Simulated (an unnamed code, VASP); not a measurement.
# Al3GaN4 in VASP and in the unnamed code

```
Al Ga N
1.0
     2.91556   -4.12265    0.00000
     2.91556    4.12265    0.00000
     0.00000    0.00000    2.91535
Al Ga N
3 1 4
Direct
  0.00000 0.00000 0.00000
  0.00000 0.50000 0.50000
  0.50000 0.00000 0.50000
  0.50000 0.50000 0.00000
  0.75365 0.24635 0.00000
  0.24635 0.75365 0.00000
  0.75749 0.75749 0.50000
  0.24251 0.24251 0.50000
```

Alike in both runs: functional PBE; k mesh 6 × 6 × 8; occupations gaussian, width 0.02 eV; no spin polarisation.

The unnamed code relaxed the structure, and its values are those at the end. VASP's run is a single point on that final structure, the one shown.

|  | VASP | unnamed code |
| --- | --- | --- |
| version | VASP 6.6.1 | unnamed code |
| potentials or method | VASP PAW PBE potentials, release 64 (Al, Ga_d, N), cutoff 520 eV | scalar-relativistic, plane waves, PAW |
| valence electrons in the cell | 42 | 42 |

The unnamed code gave:

```
gap on the k mesh at the Fermi level (eV) : 2.54
least direct gap on the mesh (eV)         : 2.97
pressure (GPa)                            : 0.0
rms of the force components (eV/Å)        : 0.001
```

Which values does VASP return?

gap on the k mesh at the Fermi level (eV): 2.52; least direct gap on the mesh (eV): 2.95; pressure (GPa): 0.0; rms of the force components (eV/Å): 0.014.

Time and hardware:

|  | VASP | unnamed code |
| --- | --- | --- |
| wall time | not given | 20 s |
| run on | 1 core | 1 thread |
| processor | Intel Xeon 6975P-C (Granite Rapids) | Intel Xeon at 2.7 GHz |
| launch command | `mpirun -np 1 vasp_std > vasp.out` | `dft run input.yaml --threads 1 --pin off --max-ram 2560MiB --backend cpu --events-out ev --progress --plain --runs-dir out` |

Each time is that of a single run on a shared host, so it is rough. The unnamed code's time covers its whole relaxation, of 2 steps. The unnamed code was a development build. These times show the scale of the cost.
